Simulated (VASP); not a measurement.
## SnO: single point with PBE+D3(BJ)

The system is SnO, a slab with vacuum.

```
CELL_PARAMETERS angstrom
3.82100 0.00001 0.00000
-0.00001 3.82100 0.00000
0.00000 0.00000 30.63443
ATOMIC_POSITIONS crystal
Sn 0.99985 0.99985 0.46142
Sn 0.49985 0.49985 0.53858
O 0.99985 0.49985 0.50000
O 0.49985 0.99985 0.50000
```

```json
{
  "Program": "VASP 6.6.1",
  "Task": "single point",
  "Functional": "PBE",
  "Dispersion": "D3(BJ)",
  "Potentials or basis": "VASP PAW PBE potentials, release 64 (Sn_d, O)",
  "Cutoff": "520 eV",
  "k mesh": "6 × 6 × 1",
  "Occupations": "gaussian, width 0.02 eV",
  "Spin": "no spin polarisation"
}
```

```json
{
  "Largest force": "0.084 eV/Å",
  "Band gap on the k mesh": "3.09 eV (least direct gap 3.14 eV)",
  "Dispersion energy per atom": "-0.137 eV"
}
```

Forces in eV/Å, atoms in the order of the input:
```
Sn   0.000  0.000 -0.084
Sn   0.000  0.000  0.084
O    0.000  0.000  0.000
O    0.000  0.000  0.000
```

Levels at points of the mesh, in eV from the valence-band top:
```tsv
k point	band 17	band 18	band 19	band 20	band 21	band 22	band 23	band 24
(0.00, 0.00, 0.00)	-2.08	-1.67	-1.67	-0.05	3.09	3.15	5.21	5.28
(0.50, 0.00, 0.00)	-3.30	-3.30	-0.52	-0.52	3.21	3.21	5.79	5.79
(0.50, 0.50, 0.00)	-1.03	-1.03	-0.67	-0.67	3.12	3.12	5.23	5.23
```

It took 100 s on 1 thread of Intel(R) Xeon(R) 6975P-C (Granite Rapids), on a shared host, peak memory 0.47 GiB.

Caveat: spin-orbit coupling is left out, which moves the levels of the heavy elements.
